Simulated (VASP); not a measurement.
ZrB, 2 atoms in the cell. The structure is cubic, space group Fm-3m (No. 225). The conventional cell has a = 4.967 Å, b = 4.967 Å, c = 4.967 Å, α = 90.00°, β = 90.00°, γ = 90.00°. Zr (site symmetry m-3m) has 6 B at 2.48 Å within 3.3 Å. B (site symmetry m-3m) has 6 Zr at 2.48 Å within 3.3 Å. 

```yaml
Program: VASP 6.6.1
Task: single point
Functional: r2SCAN
Dispersion: rVV10
Potentials_or_basis: VASP PAW PBE potentials, release 64 (Zr_sv, B)
Cutoff: 550 eV
k_mesh: 8 × 8 × 8
Occupations: gaussian, width 0.05 eV
Spin: no spin polarisation
Dipole_correction: no
Further_INCAR_settings: ALGO = Normal; EDIFF = 1e-06; NBANDS = 14
```

Potentials or basis: VASP PAW PBE potentials, release 64 (Zr_sv, B).

Run with:

```bash
$ cat potpaw_PBE.64/Zr_sv/POTCAR potpaw_PBE.64/B/POTCAR > POTCAR
$ cp INCAR.step1 INCAR
$ mpirun -np 1 vasp_std > vasp.out
$ cp INCAR.step2 INCAR
$ mpirun -np 1 vasp_std > vasp.out
```

Hardware: 1 thread of Intel Xeon 8481C, with other jobs on the host.

Question: How long does it take, and how much memory?

Answer: It took 2.5 min on 1 thread of Intel Xeon 8481C, with other jobs on the host, peak memory 0.27 GiB. Counts: k points 29.
